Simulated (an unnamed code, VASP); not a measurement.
## GaAs in VASP and in the unnamed code

File INCAR:

```
SYSTEM = GaAs
  PREC = Accurate
  ENCUT = 500
  EDIFF = 1E-6
  ISMEAR = 0
  SIGMA = 0.01
  LREAL = .False.
  LASPH = .True.
  NELM = 120
  ALGO = Normal
  ISIF = 2
  LWAVE = .False.
  LCHARG = .True.
  GGA = PS
  LELF = .True.
  LVHAR = .True.
  NBANDS = 16
  GGA_COMPAT = .False.
```

KPOINTS

```
regular mesh
0
Gamma
  10 10 10
  0 0 0
```

POSCAR

```
GaAs
1.0
   -0.0215894369      2.8364216697      2.8580111066
    2.8364216697     -0.0215894369      2.8580111066
    2.8148322328      2.8148322328      0.0000000000
Ga As
1 1
Direct
   -0.0010111454     -0.0010111454      0.0010111454
    0.2510111454      0.2510111454      0.2489888546
```

Input for the unnamed code:

```yaml
crystal:
  lattice:
    - [-0.0215894363, 2.8364216692, 2.8580111055]
    - [2.8364216692, -0.0215894363, 2.8580111055]
    - [2.8148322329, 2.8148322329, 0.0]
  atoms:
    - { symbol: Ga, position: [-0.0010111454, -0.0010111454, 0.0010111454] }
    - { symbol: As, position: [0.2510111454, 0.2510111454, 0.2489888546] }
basis:
  ecutwfc: 600.0
kpoints:
  mp_grid: { grid: [10, 10, 10] }
  band_path:
    path:
      - [0.0, 0.0, 0.0]
      - [0.0, 0.0, 0.0]
      - [0.4448103589, 0.4448103589, 0.0]
      - [0.0, 0.4272778312, 0.4272778312]
      - [0.5, 0.5, 0.5]
      - [0.0, 0.0, 0.5]
      - [-0.003859671, 0.003859671, 0.0]
      - [0.003859671, -0.003859671, 0.0]
      - [-0.003859671, 0.003859671, 0.0]
      - [0.003859671, -0.003859671, 0.0]
    npoints: 1
hamiltonian:
  xc: pbesol
  pseudopotentials: { kind: paw, paw: { folder: soft_1 } }
scf:
  occupations: { method: gaussian, width: 0.01 }
  n_extra_bands: 5
output:
  forces: true
  stress: true
  eigenvalues: true
```

Alike in both runs: task single point; functional PBEsol; k mesh 10 × 10 × 10; occupations gaussian, width 0.01 eV; no spin polarisation.

|  | VASP | unnamed code |
| --- | --- | --- |
| version | VASP 6.6.1 | unnamed code |
| potentials or method | VASP PAW PBE potentials, release 64 (Ga_d, As) | scalar-relativistic, plane waves, PAW |
| plane-wave cutoff (eV) | 500 | 600 |
| valence electrons in the cell | 18 | 28 |

VASP gave:

- gap on the k mesh at the Fermi level (eV): 0.25
- least direct gap on the mesh (eV): 0.25
- pressure (GPa): -0.8
- traceless stress, the component that is largest in VASP (GPa): 0.82

**Question.** Estimate the unnamed code's values.

**Answer.** gap on the k mesh at the Fermi level (eV): 0.24; least direct gap on the mesh (eV): 0.24; pressure (GPa): -1.0; traceless stress, the component that is largest in VASP (GPa): 0.82.

VASP's potentials were made for PBE, not for PBEsol, and the unnamed code warns of the same on its side. The functional is the same, so the differences come from potentials, cutoffs and numerics. VASP's potentials hold 18 valence electrons a cell and the unnamed code's 28, so a difference there can come from the potentials and not from the codes.

Time and hardware:

- unnamed code: 16 s of wall time on 4 threads of an Arm Neoverse N1, started by `dft run input.yaml --threads 4 --pin off --max-ram 10240MiB --backend cpu --events-out ev --progress --plain --runs-dir out`.

Each time is that of a single run on a shared host, so it is rough. A run may also have computed things that aren't shown. The unnamed code was a development build.
